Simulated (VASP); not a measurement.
# Sc2SiSe (R-3m) in VASP: a series of runs, part 2 of 2

VASP 6.6.1.

**3. Single point, PBE**

This run uses another cell than the first one, of 20.61 Å³/atom.

Contents of INCAR:

```
ALGO     = Normal         # electronic algorithm
EDIFF    = 1E-6           # SCF threshold, eV
ENCUT    = 520            # plane-wave cutoff, eV
GGA      = PE             # functional
ISIF     = 2              # what is computed and relaxed
ISMEAR   = 0              # smearing method
LASPH    = True           # aspherical terms in the spheres
LCHARG   = True           # write CHGCAR
LELF     = True           # ELF
LREAL    = False          # projectors in reciprocal space
LVHAR    = True         
LWAVE    = False          # write WAVECAR
NBANDS   = 24             # bands
NELM     = 60             # most SCF steps
PREC     = Accurate       # precision mode
SIGMA    = 0.1            # smearing width, eV
```

Contents of KPOINTS:

```
k-points
0
Gamma
  6 6 6
```

Contents of POSCAR:

```
Sc2SiSe
1.0
    1.9217042414      1.1094964611      6.4448315721
   -1.9217042414      1.1094964611      6.4448315721
    0.0000000000     -2.2189929221      6.4448315721
Sc Si Se
2 1 1
Direct
    0.2456622741      0.2456622741      0.2456622741
    0.7543377259      0.7543377259      0.7543377259
    0.5000000000      0.5000000000      0.5000000000
    0.0000000000      0.0000000000      0.0000000000
```

Potentials or basis: VASP PAW PBE potentials, release 64 (Sc_sv, Si, Se).

Command:

```console
cat potpaw_PBE.64/Sc_sv/POTCAR potpaw_PBE.64/Si/POTCAR potpaw_PBE.64/Se/POTCAR > POTCAR
mpirun -np 1 vasp_std > vasp.out
```

OUTCAR:

```text
EDIFF = 1E-6
   ENCUT = 520
   GGA = PE
   ISIF = 2
   ISMEAR = 0
   LASPH = True
   LREAL = False
   NELM = 60
   PREC = Accurate

 ion  position               nearest neighbor table
   1  0.246  0.246  0.246-   3 2.69   3 2.69   3 2.69   4 2.79   4 2.79   4 2.79
   2  0.754  0.754  0.754-   3 2.69   3 2.69   3 2.69   4 2.79   4 2.79   4 2.79
   3  0.500  0.500  0.500-   1 2.69   2 2.69   1 2.69   1 2.69   2 2.69   2 2.69
   4  0.000  0.000  0.000-   2 2.79   1 2.79   2 2.79   2 2.79   1 2.79   1 2.79

  LATTYP: Found a trigonal (rhomboedric) cell.
 ALAT       =     6.8161413997
 COS(alpha) =     0.8410260700

  Lattice vectors:

 A1 = (   1.9217042414,   1.1094964611,   6.4448315721)
 A2 = (  -1.9217042414,   1.1094964611,   6.4448315721)
 A3 = (   0.0000000000,  -2.2189929221,   6.4448315721)

Analysis of symmetry for initial positions (statically):
=====================================================================
 Subroutine PRICEL returns:
 Original cell was already a primitive cell.

 Routine SETGRP: Setting up the symmetry group for a
 trigonal (rhombohedral) supercell.

 Subroutine GETGRP returns: Found 12 space group operations
 (whereof 12 operations were pure point group operations)
 out of a pool of 12 trial point group operations.

The static configuration has the point symmetry D_3d.

Analysis of symmetry for dynamics (positions and initial velocities):
=====================================================================
 Subroutine PRICEL returns:
 Original cell was already a primitive cell.

 Routine SETGRP: Setting up the symmetry group for a
 trigonal (rhombohedral) supercell.

 Subroutine GETGRP returns: Found 12 space group operations
 (whereof 12 operations were pure point group operations)
 out of a pool of 12 trial point group operations.

The dynamic configuration has the point symmetry D_3d.

 Subroutine INISYM returns: Found 12 space group operations
 (whereof 12 operations are pure point group operations),
 and found     1 'primitive' translations

----------------------------------------------------------------------------------------

                                     Primitive cell

  volume of cell :      82.4471

  direct lattice vectors                    reciprocal lattice vectors
     1.921704241  1.109496461  6.444831572     0.260185719  0.150218295  0.051721031
    -1.921704241  1.109496461  6.444831572    -0.260185719  0.150218295  0.051721031
     0.000000000 -2.218992922  6.444831572     0.000000000 -0.300436590  0.051721031

  length of vectors
     6.816141400  6.816141400  6.816141400     0.304856047  0.304856047  0.304856047

  position of ions in fractional coordinates (direct lattice)
     0.245662274  0.245662274  0.245662274
     0.754337726  0.754337726  0.754337726
     0.500000000  0.500000000  0.500000000
     0.000000000  0.000000000  0.000000000

  ion indices of the primitive-cell ions
   primitive index   ion index
                 1           1
                 2           2
                 3           3
                 4           4

----------------------------------------------------------------------------------------

 KPOINTS: k-points

Automatic generation of k-mesh.
 Grid dimensions read from file:
 generate k-points for:    6    6    6

 Generating k-lattice:

  Cartesian coordinates                     Fractional coordinates (reciprocal lattice)
     0.043364287  0.025036382  0.008620172     0.166666667  0.000000000 -0.000000000
    -0.043364287  0.025036382  0.008620172     0.000000000  0.166666667 -0.000000000
     0.000000000 -0.050072765  0.008620172    -0.000000000 -0.000000000  0.166666667

  Length of vectors
     0.050809341  0.050809341  0.050809341

  Shift w.r.t. Gamma in fractional coordinates (k-lattice)
     0.000000000  0.000000000  0.000000000

 Subroutine IBZKPT returns following result:
 ===========================================

 Found     32 irreducible k-points:

 Following reciprocal coordinates:
            Coordinates               Weight
  0.000000  0.000000  0.000000      1.000000
  0.166667 -0.000000 -0.000000      6.000000
  0.333333 -0.000000 -0.000000      6.000000
  0.500000  0.000000 -0.000000      3.000000
  0.166667  0.166667 -0.000000      6.000000
  0.333333  0.166667 -0.000000     12.000000
[... 16 lines left out ...]
  0.500000  0.500000  0.166667      6.000000
 -0.333333  0.500000  0.166667     12.000000
 [... further k-points ...]
   k-points           NKPTS =     32   k-points in BZ     NKDIM =     32   number of bands    NBANDS=     24
   number of dos      NEDOS =    301   number of ions     NIONS =      4
   total plane-waves  NPLWV = 157464
   dimension x,y,z NGX =    54 NGY =   54 NGZ =   54
   dimension x,y,z NGXF=   108 NGYF=  108 NGZF=  108
   ions per type =               2   1   1
   NGX,Y,Z   is equivalent  to a cutoff of  13.17, 13.17, 13.17 a.u.
   NGXF,Y,Z  is equivalent  to a cutoff of  26.34, 26.34, 26.34 a.u.
 SYSTEM =  unknown system
   PREC   = accura    normal or accurate (medium, high low for compatibility)
   ISTART =      0    job   : 0-new  1-cont  2-samecut
   ICHARG =      2    charge: 1-file 2-atom 10-const
   ISPIN  =      1    spin polarized calculation?
   LNONCOLLINEAR =      F non collinear calculations
   LSORBIT =      F    spin-orbit coupling
   LASPH  =      T    aspherical Exc in radial PAW
   ENCUT  =  520.0 eV  38.22 Ry    6.18 a.u.  12.67 12.67 12.67*2*pi/ulx,y,z
   NELM   =     60;   NELMIN=  2; NELMDL= -5     # of ELM steps
   EDIFF  = 0.1E-05   stopping-criterion for ELM
   LREAL  =      F    real-space projection
   EDIFFG = 0.1E-04   stopping-criterion for IOM
   NSW    =      0    number of steps for IOM
   IBRION =     -1    ionic relax: 0-MD 1-quasi-New 2-CG
   NFREE  =      0    steps in history (QN), initial steepest desc. (CG)
   ISIF   =      2    stress and relaxation
   ISYM   =      2    0-nonsym 1-usesym 2-fastsym
   POTIM  = 0.5000    time-step for ionic-motion
   TEBEG  =    0.0;   TEEND  =   0.0 temperature during run
   PSTRESS=    0.0 pullay stress
   NELECT =      32.0000    total number of electrons
   NUPDOWN=      -1.0000    fix difference up-down
   EMIN   =  10.00;   EMAX   =-10.00  energy-range for DOS
   EFERMI =   0.00;   METHOD = LEGACY
   ISMEAR =     0;   SIGMA  =   0.10  broadening in eV -4-tet -1-fermi 0-gaus
   EFERMI_NEDOS =   21; number of points for ismear=-14 and -15
   IALGO  =     38    algorithm
   IMIX   =      4    mixing-type and parameters
     AMIX     =   0.40;   BMIX     =  1.00
     AMIX_MAG =   1.60;   BMIX_MAG =  1.00
  volume/ion in A,a.u.               =      20.61       139.10
  Fermi-wavevector in a.u.,A,eV,Ry     =   1.194171  2.256655 19.402500  1.426044
  Thomas-Fermi vector in A             =   2.330167
   LORBIT       =      0    0 simple, 1 ext, 2 COOP (PROOUT), +10 PAW based schemes
   GGA     = PE    functional components
   LHFCALC =     F    Hartree Fock is set to
   AEXX    =    0.0000 exact exchange contribution
   IVDW    =     0    specifies the selected vdW correction
   LEPSILON=     F    determine dielectric tensor
   LRPA    =     F    only Hartree local field effects (RPA)
 non-spin polarized calculation
 Gauss-broadening in eV      SIGMA  =   0.10
  energy-cutoff  :      520.00
  volume of cell :       82.45
 maximum number of plane-waves:      2236
 NGX is ok and might be reduce to    54

 number of electron      31.9999999 magnetization

 Free energy of the ion-electron system (eV)
  ---------------------------------------------------
  ext. energy  EPLUGINS =         0.00000000
  ---------------------------------------------------
  free energy    TOTEN  =       -26.09248578 eV

  energy without entropy =      -26.08739757  energy(sigma->0) =      -26.08994168

 E-fermi :   5.1318     XC(G=0): -10.2218

 val. band max:        5.1295994625   @ k =   0.5000   0.5000   0.1667
 cond. band min:       5.2009385822   @ k =   0.1667  -0.0000  -0.0000
 fundamental gap:      0.0713391197
 Fermi energy:         5.1318193471

 k-point     1 :       0.0000    0.0000    0.0000
  band No.  band energies     occupation
      1     -44.4028      2.00000
      2     -44.3960      2.00000
      3     -23.1059      2.00000
      4     -23.0175      2.00000
      5     -23.0123      2.00000
      6     -23.0123      2.00000
[... 16 lines left out ...]
     23       7.6716      0.00000
     24       8.2030      0.00000
[... 598 lines left out ...]
      2     -44.3936      2.00000
      3     -23.0877      2.00000
      4     -23.0785      2.00000
      5     -23.0427      2.00000
      6     -23.0381      2.00000
[... 16 lines left out ...]
     23       8.2711      0.00000
     24       8.6030      0.00000

 [... further k-points ...]
[... 5 lines left out ...]
  --------------------------------------------------------------------------------------
  -------------------------------------------------------------------------------------
  Total        0.1314105      0.1314105      0.1242850      0.0000000      0.0000000      0.0000000
  in kB        2.5536725      2.5536725      2.4152059      0.0000000      0.0000000      0.0000000
  external PRESSURE =       2.5075170 kB  Pullay stress =       0.0000000 kB

 VOLUME and BASIS-vectors are now :
 -----------------------------------------------------------------------------
  energy-cutoff  :      520.00
  volume of cell :       82.45
      direct lattice vectors                 reciprocal lattice vectors
     1.921704241  1.109496461  6.444831572     0.260185719  0.150218295  0.051721031
    -1.921704241  1.109496461  6.444831572    -0.260185719  0.150218295  0.051721031
     0.000000000 -2.218992922  6.444831572     0.000000000 -0.300436590  0.051721031

 POSITION                                       TOTAL-FORCE (eV/Angst)
 -----------------------------------------------------------------------------------
      0.00000      0.00000      4.74976         0.000000      0.000000      0.007082
      0.00000      0.00000     14.58474         0.000000     -0.000000     -0.007082
      0.00000      0.00000      9.66725         0.000000     -0.000000     -0.000000
      0.00000      0.00000      0.00000         0.000000     -0.000000     -0.000000
 -----------------------------------------------------------------------------------
    total drift:                               -0.000000      0.000000     -0.000000

  FREE ENERGIE OF THE ION-ELECTRON SYSTEM (eV)
  ---------------------------------------------------
  free  energy   TOTEN  =       -26.0924857828 eV

  energy  without entropy=      -26.0873975687  energy(sigma->0) =      -26.08994168
```

It took 2 min on 1 thread of Intel Xeon 6975P-C (Granite Rapids), shared host; peak memory 0.4 GiB.

Results:

```
Free energy            : -26.0925 eV
Pressure               : 0.3 GPa
Largest force          : 0.007 eV/Å
Band gap on the k mesh : zero (bands 16 and 17 overlap by 1.08 eV)
```

Forces in eV/Å, atoms in the order of the input:
```
Sc   0.000  0.000  0.007
Sc   0.000  0.000 -0.007
Si   0.000  0.000  0.000
Se   0.000  0.000  0.000
```

Levels at points of the mesh, in eV from the Fermi level:
```csv
k point,band 13,band 14,band 15,band 16,band 17,band 18,band 19,band 20
"(0.00, 0.00, 0.00)",-2.62,0.28,0.83,0.87,0.87,0.97,0.97,1.30
"(0.50, 0.00, 0.00)",-3.04,-3.01,-1.60,-0.45,0.69,1.50,2.68,2.68
"(0.50, 0.50, 0.00)",-3.06,-2.04,-0.74,-0.64,-0.22,1.97,2.53,2.59
"(0.50, 0.50, 0.50)",-2.47,-2.27,-0.30,-0.30,1.51,1.51,1.63,1.71
```

The gap in the log of VASP goes by the Fermi energy; the results here count the filled bands.